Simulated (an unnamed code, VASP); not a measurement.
# One calculation of CaC2, two programs

```
CELL_PARAMETERS angstrom
-1.78498 1.78498 3.06034
1.78498 -1.78498 3.06034
1.78498 1.78498 -3.06034
ATOMIC_POSITIONS crystal
Ca 0.00000 0.00000 0.00000
C 0.59968 0.59968 0.00000
C 0.40032 0.40032 0.00000
```

Change from the starting cell: strain -0.050 along x and y, -0.025 along z, atoms carried along.

Alike in both runs: task single point; functional LDA; k mesh 10 × 10 × 10; occupations gaussian, width 0.05 eV; no spin polarisation.

|  | VASP | unnamed code |
| --- | --- | --- |
| version | VASP 6.6.1 | unnamed code |
| potentials or method | VASP PAW LDA potentials, release 64 (Ca_sv, C) | scalar-relativistic, plane waves, PAW |
| plane-wave cutoff (eV) | 600 | 420 |
| valence electrons in the cell | 18 | 18 |

The unnamed code gave:

| Property | Result |
| --- | --- |
| gap on the k mesh at the Fermi level (eV) | 0.36 |
| least direct gap on the mesh (eV) | 1.72 |
| pressure (GPa) | 14.2 |
| traceless stress, the component that is largest in VASP (GPa) | 6.20 |
| rms of the force components (eV/Å) | 1.059 |

**Question.** Estimate VASP's values.

**Answer.** gap on the k mesh at the Fermi level (eV): 0.34; least direct gap on the mesh (eV): 1.71; pressure (GPa): 14.8; traceless stress, the component that is largest in VASP (GPa): 6.54; rms of the force components (eV/Å): 1.109.

LDA's correlation is that of Perdew and Zunger in VASP and of Perdew and Wang (1992) in the unnamed code. Atom by atom the forces differ by 0.050 eV/Å (rms over components).
